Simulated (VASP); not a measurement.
Input of a VASP 6.6.1 run:

File INCAR:

```
  PREC = Accurate
  ENCUT = 500
  EDIFF = 1E-8
  ISMEAR = -1
  SIGMA = 0.15
  LREAL = False
  LASPH = True
  NELM = 120
  ALGO = Normal
  ISIF = 2
  LWAVE = False
  LCHARG = False
  GGA = PE
  IVDW = 12
  NBANDS = 18
  IBRION = 6
  NFREE = 2
  POTIM = 0.015
  NSW = 1
  GGA_COMPAT = False
```

KPOINTS

```
Automatic mesh
0
Gamma
  18 18 8
```

File POSCAR:

```
HfS2
1.0
    3.1796131021      0.0000000000      0.0000000000
   -1.5898065510      2.7536257206      0.0000000000
    0.0000000000      0.0000000000      5.0305306740
Hf S
1 2
Direct
    0.0000000000      0.0000000000      0.0000000000
    0.6666666667      0.3333333333      0.6914879178
    0.3333333333      0.6666666667      0.3085120822
```

Potentials or basis: VASP PAW PBE potentials, release 64 (Hf_pv, S).

The run is started by

```bash
$ cat potpaw_PBE.64/Hf_pv/POTCAR potpaw_PBE.64/S/POTCAR > POTCAR
$ mpirun -np 1 vasp_std > vasp.out
```

(1) Estimate the highest phonon frequency at Γ, LO-TO splitting left out.

(2) Predict the dispersion energy per atom.

Answers

(1) 466 cm⁻¹.

(2) -0.515 eV.

Caveat: the cell stands under pressure or tension, which shifts response properties.

Cost: the PBE+D3(BJ) phonon run behind this needed 22 min (wall time) on one MPI rank of Intel Xeon Platinum 8375C (Ice Lake). The host was shared with other jobs.
